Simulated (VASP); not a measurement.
A run of VASP 6.6.1 is set up as follows.

Contents of INCAR:

```
SYSTEM = NbGa26P27
PREC = Accurate
ENCUT = 400
EDIFF = 1E-6
ISMEAR = 0
SIGMA = 0.05
LREAL = Auto
LASPH = .TRUE.
NELM = 200
ALGO = Normal
ISIF = 2
LWAVE = .FALSE.
LCHARG = .FALSE.
ISPIN = 2
MAGMOM = 0.78 0 0 0 0 0 0 0 0 0 0 0 0 0 0 0 0 0 0 0 0 0 0 0 0 0 0 0.2 0 0.2 0 0 0 0.2 0 0 0 0 0 0 0 0 0 0 0 0.2 0 0 0 0 0 0 0 0
LORBIT = 11
LMAXMIX = 4
GGA = PE
NBANDS = 280
GGA_COMPAT = .FALSE.
```

The input KPOINTS:

```
regular mesh
0
G
  1 1 1
  0 0 0
```

POSCAR

```
NbGa26P27
1.0
    0.0000000000      8.1757500000      8.1757500000
    8.1757500000      0.0000000000      8.1757500000
    8.1757500000      8.1757500000      0.0000000000
Nb Ga P
1 26 27
Direct
    0.0000574467     -0.0000598681      0.0002399738
   -0.0005665144     -0.0006388036      0.3353440105
   -0.0005509493     -0.0006035711      0.6660950669
   -0.0005420208      0.3351502320     -0.0003813581
   -0.0003143674      0.3333354953      0.3336209737
   -0.0006150757      0.3350333837      0.6661816075
   -0.0005860379      0.6659080197     -0.0003666875
   -0.0005691556      0.6658100297      0.3353184474
    0.0000130726      0.6665755744      0.6668007912
    0.3352049484     -0.0006178534     -0.0004006224
    0.3334197695     -0.0003852886      0.3335830489
    0.3351265274     -0.0006509466      0.6661007102
    0.3334148972      0.3333452819     -0.0001188039
    0.3333868262      0.3333155460      0.3336472088
    0.3332479705      0.3331860296      0.6668670172
    0.3351491196      0.6658183350     -0.0003683896
    0.3332354992      0.6666468423      0.3334333502
    0.3332216386      0.6666170405      0.6669018689
    0.6659784224     -0.0006277016     -0.0003979475
    0.6659280382     -0.0006543264      0.3352896250
    0.6666324483     -0.0000249466      0.6667720321
    0.6659006188      0.3350606263     -0.0003914231
    0.6667138182      0.3331943544      0.3333922006
    0.6666711186      0.3331820624      0.6668638989
    0.6666372992      0.6665886536      0.0001717053
    0.6666675428      0.6666178134      0.3334616143
    0.6666151794      0.6665657000      0.6668118035
    0.0849128454      0.0848503227      0.0850378643
    0.0827628135      0.0826774651      0.4173990236
    0.0848183066      0.0847207867      0.7457124263
    0.0827491244      0.4172126930      0.0829568738
    0.0827221500      0.4171077547      0.4174794286
    0.0834473566      0.4165469206      0.7501179304
    0.0848462862      0.7453977545      0.0850287212
    0.0834457508      0.7498642989      0.4167701367
    0.0834316782      0.7498777258      0.7501244574
    0.4172826140      0.0826801030      0.0829204007
    0.4172236279      0.0826550144      0.4174007718
    0.4166022359      0.0833956034      0.7500937551
    0.4172036026      0.4171235872      0.0829821438
    0.4166803214      0.4166165515      0.4168436979
    0.4166459205      0.4165964669      0.7500851809
    0.4166071699      0.7498734886      0.0836288239
    0.4166482673      0.7498146593      0.4168693469
    0.4165854422      0.7498322429      0.7501213891
    0.7455234799      0.0847587396      0.0849837022
    0.7499349993      0.0834005688      0.4167432348
    0.7499351253      0.0833973297      0.7500938423
    0.7499470696      0.4165513667      0.0835949128
    0.7498853392      0.4165964950      0.4168398342
    0.7498798604      0.4165343633      0.7501046426
    0.7499162171      0.7498682623      0.0836541411
    0.7499166075      0.7498388653      0.4167741443
    0.7499739156      0.7499337216      0.7501327050
```

Potentials or basis: VASP PAW PBE potentials, release 64 (Nb_sv, Ga_d, P).

Run with:

```sh
$ cat potpaw_PBE.64/Nb_sv/POTCAR potpaw_PBE.64/Ga_d/POTCAR potpaw_PBE.64/P/POTCAR > POTCAR
$ mpirun -np 1 vasp_gam > vasp.out
```

**Question.** What does it give for the pressure?

**Answer.** 4.0 GPa.

**Question.** Estimate the site moments.

**Answer.** Nb +1.01; Ga +0.02, -0.00, +0.00 (each value once); P -0.03, -0.00, +0.00 (each value once) μB.

**Question.** Estimate the largest force.

**Answer.** 0.005 eV/Å.

Forces on the atoms (eV/Å):
```
Nb   0.000  0.000 -0.001
Ga   0.000  0.000  0.005
Ga  -0.001  0.000  0.002
Ga   0.000  0.003 -0.001
Ga   0.000  0.000  0.001
Ga  -0.004  0.000  0.001
Ga  -0.001  0.004  0.000
Ga  -0.002  0.001 -0.001
Ga   0.001  0.001  0.000
Ga   0.003  0.000  0.000
Ga   0.001  0.000  0.001
Ga   0.000 -0.003  0.000
Ga   0.001  0.001  0.000
Ga  -0.001 -0.001  0.000
Ga   0.001  0.000  0.000
Ga   0.000  0.000 -0.003
Ga  -0.001  0.000  0.000
Ga   0.000  0.000  0.001
Ga   0.004  0.000 -0.001
Ga   0.001 -0.003  0.000
Ga   0.001  0.001  0.000
Ga   0.001  0.000 -0.002
Ga   0.000 -0.001  0.000
Ga   0.001  0.000  0.001
Ga   0.001  0.001 -0.001
Ga  -0.001 -0.001  0.001
Ga   0.000  0.000  0.000
P   -0.002 -0.003 -0.003
P    0.000  0.000 -0.001
P    0.000  0.000  0.000
P   -0.001  0.000 -0.001
P   -0.001 -0.001  0.000
P    0.001 -0.001 -0.001
P    0.001 -0.002  0.000
P    0.001 -0.001 -0.002
P    0.001 -0.002 -0.001
P    0.000 -0.001 -0.001
P    0.000  0.000  0.000
P   -0.002  0.002 -0.001
P   -0.001 -0.001  0.001
P   -0.001 -0.001 -0.001
P    0.000  0.001 -0.001
P   -0.001  0.000  0.001
P    0.001 -0.001  0.001
P    0.001  0.001  0.002
P   -0.001  0.001  0.000
P   -0.001  0.001 -0.002
P   -0.002  0.001 -0.001
P    0.000 -0.001  0.001
P    0.000  0.001  0.000
P    0.002  0.002  0.002
P   -0.001 -0.001  0.001
P    0.002  0.002  0.001
P    0.000  0.000  0.000
```

Caveat: the k points lie up to 0.67 Å⁻¹ apart.

Timing: the PBE single point behind this (54 atoms in its input) took 25 min (wall time) on one MPI rank of Intel Xeon 8259CL. The host was shared, so the time is rough.
